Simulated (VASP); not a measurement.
A run of VASP 6.6.1 is set up as follows.

Contents of INCAR:

```
SYSTEM = Ca
PREC = Accurate
ENCUT = 600
EDIFF = 1E-6
ISMEAR = -1
SIGMA = 0.08
LREAL = .FALSE.
LASPH = .TRUE.
NELM = 100
ALGO = Normal
ISIF = 3
LWAVE = .FALSE.
LCHARG = .FALSE.
GGA = PE
IBRION = 2
NSW = 32
EDIFFG = -0.005
PSTRESS = 22.0
```

KPOINTS

```
Automatic mesh
0
G
  6 6 9
  0 0 0
```

POSCAR

```
Ca
1.0
    6.0746979975      0.0000000000      0.0000000000
   -3.0373489987      5.2608427861      0.0000000000
    0.0000000000      0.0000000000      3.5914739857
Ca
3
Direct
    0.0000000000      0.0000000000      0.0000000000
    0.3333333333      0.6666666667      0.5000000000
    0.6666666667      0.3333333333      0.5000000000
```

Potentials or basis: VASP PAW PBE potentials, release 64 (Ca_sv).

The run is started by

```console
$ cat potpaw_PBE.64/Ca_sv/POTCAR > POTCAR
$ mpirun -np 1 vasp_std > vasp.out
```

**Question.** Estimate the space group after relaxing (to 0.1 Å).

**Answer.** P6/mmm (No. 191).

**Question.** Predict the relaxed volume.

**Answer.** 38.31 Å³/atom.

The path:
```
step  energy change (eV)  largest force (eV/Å)  pressure (GPa)  volume (Å³)
   1              0.0000                0.0000            2.24       114.78
   2             -0.0021                0.0000            2.21       114.93
```

Caveat: the cell is relaxed towards a set pressure, so the run minimises the enthalpy, not the energy.

Cost: the PBE cell relaxation behind this (3 atoms in its input) took 65 s of wall time on one MPI rank of Intel Xeon 6975P-C (Granite Rapids). The host was shared, so the time is rough.
